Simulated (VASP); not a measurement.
Here is a VASP 6.6.1 calculation.

Contents of INCAR:

```
  PREC = Accurate
  ENCUT = 450
  EDIFF = 1E-7
  ISMEAR = 0
  SIGMA = 0.01
  LREAL = F
  LASPH = T
  NELM = 120
  ALGO = Normal
  ISIF = 2
  LWAVE = F
  LCHARG = F
  GGA = PS
  IBRION = 2
  NSW = 60
  EDIFFG = -0.002
  GGA_COMPAT = F
  NELMIN = 4
```

The input KPOINTS:

```
regular mesh
0
Gamma
  9 9 6
```

POSCAR

```
Si
1.0
    3.7673686418      0.0000000000      0.0000000000
   -1.8836843209      3.2626369492      0.0000000000
    0.0000000000      0.0000000000      6.3816734085
Si
4
Direct
    0.3333333333      0.6666666667      0.0000086266
    0.6666666667      0.3333333333      0.5000086266
    0.3333333333      0.6666666667      0.3739913734
    0.6666666667      0.3333333333      0.8739913734
```

Potentials or basis: VASP PAW PBE potentials, release 64 (Si).

The run is started by

```sh
$ cat potpaw_PBE.64/Si/POTCAR > POTCAR
$ mpirun -np 1 vasp_std > vasp.out
```

Problem. What does it give for the band gap on the k mesh?

Solution. 0.34 eV (least direct gap 1.25 eV).

Problem. What does it give for the energy gained by relaxing?

Solution. 1.5 meV/atom.

Final structure:
```yaml
crystal:
  lattice:
    - [3.76737, 0.00000, 0.00000]
    - [-1.88368, 3.26264, 0.00000]
    - [0.00000, 0.00000, 6.38167]
  atoms:
    - { symbol: Si, position: [0.33333, 0.66667, 0.00169] }
    - { symbol: Si, position: [0.66667, 0.33333, 0.50169] }
    - { symbol: Si, position: [0.33333, 0.66667, 0.37231] }
    - { symbol: Si, position: [0.66667, 0.33333, 0.87231] }
```

Caveat: the cell differs from its parent crystal (strained cell). A k mesh can miss the band edges.

Timing: the PBEsol relaxation behind this (4 atoms in its input) took 2.3 min of wall time on one MPI rank of AMD EPYC 7R43 (Zen 3). The host was shared with other jobs.
